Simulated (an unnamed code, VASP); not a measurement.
**ZnS in VASP and in the unnamed code**

```
Zn S
1.0
     3.81100    0.00000    0.00000
    -1.90550    3.30042    0.00000
     0.00000    0.00000    6.23400
Zn S
2 2
Direct
  0.66667 0.33333 0.50000
  0.33333 0.66667 0.00000
  0.66667 0.33333 0.88500
  0.33333 0.66667 0.38500
```

Alike in both runs: task single point; functional PBE; k mesh 5 × 5 × 3; occupations fermi-dirac, width 0.04 eV; no spin polarisation.

|  | VASP | unnamed code |
| --- | --- | --- |
| version | VASP 6.6.1 | unnamed code |
| potentials or method | VASP PAW PBE potentials, release 64 (Zn, S), cutoff 520 eV | all-electron LAPW, scalar-relativistic |

The unnamed code gave:

- gap on the k mesh at the Fermi level (eV): 2.25
- least direct gap on the mesh (eV): 2.25
- pressure (GPa): 2.4
- traceless stress, the component that is largest in VASP (GPa): -1.42
- rms of the force components (eV/Å): 0.187

Question: What did VASP give for the same quantities?

Answer: gap on the k mesh at the Fermi level (eV): 2.25; least direct gap on the mesh (eV): 2.25; pressure (GPa): 2.5; traceless stress, the component that is largest in VASP (GPa): -1.44; rms of the force components (eV/Å): 0.189.

Atom by atom the forces differ by 0.002 eV/Å (rms over components). The unnamed code ran all-electron here, and VASP with PAW potentials.

How long it took:

|  | VASP | unnamed code |
| --- | --- | --- |
| wall time | not given | 17 s |
| run on | 1 core | 2 threads |
| processor | Intel Xeon Platinum 8488C (Sapphire Rapids) | Intel Xeon at 2.5 GHz (Skylake/Cascade Lake) |
| launch command | `mpirun -np 1 vasp_std > vasp.out` | `dft run input.yaml --threads 2 --pin off --max-ram 6144MiB --backend cpu --events-out ev --progress --plain --runs-dir out` |

Each run was timed once on a shared host, so it is rough. A run may also have computed things that aren't shown. The unnamed code was a development build. These times show the scale of the cost.
